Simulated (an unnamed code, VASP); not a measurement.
Two plane-wave programs on BaIr3

```xyz
4
Lattice="4.2384 0.0000 0.0000 0.0000 4.2384 0.0000 0.0000 0.0000 4.2384" Properties=species:S:1:pos:R:3 pbc="T T T"
Ba    0.0000    0.0000    0.0000
Ir    0.0000    2.1192    2.1192
Ir    2.1192    0.0000    2.1192
Ir    2.1192    2.1192    0.0000
```

Alike in both runs: task relaxation of cell and atoms; functional PBE; k mesh 12 × 12 × 12; occupations gaussian, width 0.1 eV; no spin polarisation.

```csv
,VASP,unnamed code
version,VASP 6.6.1,unnamed code
potentials or method,"VASP PAW PBE potentials, release 64 (Ba_sv, Ir_sv_GW)","scalar-relativistic, plane waves, PAW"
plane-wave cutoff (eV),560,420
valence electrons in the cell,61,61
```

|  | VASP | unnamed code | unnamed code less VASP |
| --- | --- | --- | --- |
| gap on the k mesh at the Fermi level, each at its own relaxed structure (eV) | none | none | - |
| relaxed volume (Å³/atom) | 19.14 | 18.81 | -0.328 |
| relaxed length of the cell vector where the two differ most in proportion (Å) | 4.246 | 4.222 | -0.0244 |

A gap of «none» marks a metal or a gap that the smearing closes.

Neither program's run includes spin-orbit coupling.

Run times:

|  | VASP | unnamed code |
| --- | --- | --- |
| wall time | not given | 67 s |
| run on | 1 core | 1 thread |
| processor | Intel Xeon 6975P-C (Granite Rapids) | Arm Neoverse V2 |
| launch command | `mpirun -np 1 vasp_std > vasp.out` | `dft run input.yaml --threads 1 --pin off --max-ram 2560MiB --backend cpu --events-out ev --progress --plain --runs-dir out` |

Each time is that of a single run on a shared host, so it is rough. The unnamed code's time covers its whole relaxation, of 5 steps. The unnamed code was a development build.
